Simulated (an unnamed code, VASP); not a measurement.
**One calculation of Ge, two programs**

```
Ge
1.0
     3.99759    0.00000    0.00000
    -1.99879    3.46201    0.00000
     0.00000    0.00000    6.59938
Ge
4
Direct
  0.33333 0.66667 0.93710
  0.66667 0.33333 0.43710
  0.33333 0.66667 0.56290
  0.66667 0.33333 0.06290
```

Alike in both runs: functional B3LYP; k mesh 5 × 5 × 3; occupations fermi-dirac, width 0.02 eV; no spin polarisation.

|  | VASP | unnamed code |
| --- | --- | --- |
| version | VASP 6.6.1 | unnamed code |
| potentials or method | VASP PAW PBE potentials, release 64 (Ge_d) | unnamed-code PAW |
| plane-wave cutoff (eV) | 520 | 420 |
| valence electrons in the cell | 56 | 56 |
| task | single point | optical spectrum |

The unnamed code gave:

| Property | Result |
| --- | --- |
| gap on the k mesh at the Fermi level (eV) | 0.75 |
| least direct gap on the mesh (eV) | 0.75 |

Q: Estimate VASP's values.

A: gap on the k mesh at the Fermi level (eV): 0.82; least direct gap on the mesh (eV): 0.82.

VASP's potentials were made for PBE, not for B3LYP.

Noted on the unnamed code's run: this version of the program is known to err on some quantities of such runs, which are left out of the summary and shouldn't be taken from the log; odd divisions of the mesh miss points on the zone boundary, where band edges often lie, so the gap on the mesh can be too wide.

Cost of the runs:

|  | VASP | unnamed code |
| --- | --- | --- |
| wall time | not given | 106 s |
| run on | 2 cores (one MPI rank each) | 2 threads |
| processor | Intel Xeon Platinum 8259CL (Skylake/Cascade Lake) | Intel Xeon at 2.5 GHz (Skylake/Cascade Lake) |
| launch command | `mpirun -np 2 vasp_std > vasp.out` | `dft run input.yaml --threads 2 --pin off --max-ram 5632MiB --backend cpu --events-out ev --progress --plain --runs-dir out` |

Each time is that of a single run on a shared host, so it is rough. A time includes anything else that the run computed. The unnamed code was a development build.
